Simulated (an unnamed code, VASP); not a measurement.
Two plane-wave programs on Nb

Contents of INCAR:

```
PREC     = Accurate       # precision mode
ENCUT    = 500            # plane-wave cutoff, eV
EDIFF    = 1E-7           # SCF threshold, eV
ISMEAR   = 0              # smearing method
SIGMA    = 0.1            # smearing width, eV
LREAL    = F              # projectors in reciprocal space
LASPH    = T              # aspherical terms in the spheres
NELM     = 120            # most SCF steps
ALGO     = Normal         # electronic algorithm
ISIF     = 3              # what is computed and relaxed
LWAVE    = F              # write WAVECAR
LCHARG   = F              # write CHGCAR
GGA      = PE             # functional
IBRION   = 2              # ionic algorithm
NSW      = 80             # ionic steps
EDIFFG   = -0.05          # ionic threshold
GGA_COMPAT= F            
NELMIN   = 4
```

The input KPOINTS:

```
regular mesh
0
Gamma
  8 8 8
```

File POSCAR:

```
Nb
1.0
    0.0000000000      2.2799909903      2.2799909903
    2.2799909903      0.0000000000      2.2799909903
    2.2799909903      2.2799909903      0.0000000000
Nb
1
Direct
    0.0000000000      0.0000000000      0.0000000000
```

Input for the unnamed code:

```yaml
crystal:
  lattice:
    - [0.0, 2.2799909903, 2.2799909903]
    - [2.2799909903, 0.0, 2.2799909903]
    - [2.2799909903, 2.2799909903, 0.0]
  atoms:
    - { symbol: Nb, position: [0.0, 0.0, 0.0] }
basis:
  ecutwfc: 420
kpoints:
  mp_grid: { grid: [8, 8, 8] }
hamiltonian:
  xc: pbe
scf:
  occupations: { method: gaussian, width: 0.1 }
output:
  forces: true
  stress: true
  eigenvalues: true
relax:
  adjacent_minimum: "off"
  f_tol: 0.05
  max_steps: 60
  cell: { stress_tol: 0.5 }
```

Alike in both runs: task relaxation of cell and atoms; functional PBE; k mesh 8 × 8 × 8; occupations gaussian, width 0.1 eV; no spin polarisation.

|  | VASP | unnamed code |
| --- | --- | --- |
| version | VASP 6.6.1 | unnamed code |
| potentials or method | VASP PAW PBE potentials, release 64 (Nb_sv), cutoff 500 eV | scalar-relativistic, plane waves, PAW |
| valence electrons in the cell | 13 | 13 |

|  | VASP | unnamed code | unnamed code less VASP |
| --- | --- | --- | --- |
| gap on the k mesh at the Fermi level, each at its own relaxed structure (eV) | none | none | - |
| relaxed volume (Å³/atom) | 18.68 | 18.71 | +0.036 |
| relaxed cell length with the largest relative difference (Å) | 2.978 | 2.980 | +0.0019 |

A gap of «none» marks a metal or a gap that the smearing closes.

Noted on VASP's run: the volume moved by over 15 %.

Cost of the runs:

|  | unnamed code | VASP |
| --- | --- | --- |
| wall time | 2.8 s | not given |
| run on | 2 threads | 1 core |
| processor | Arm Neoverse V1 | AMD EPYC 9R45 (Zen 5) |
| launch command | `dft run input.yaml --threads 2 --pin off --max-ram 5120MiB --backend cpu --events-out ev --progress --plain --runs-dir out` | `mpirun -np 1 vasp_std > vasp.out` |

Each run was timed once on a host shared with other jobs, which can slow it. The unnamed code's time covers its whole relaxation, of 6 steps. The unnamed code was a development build.
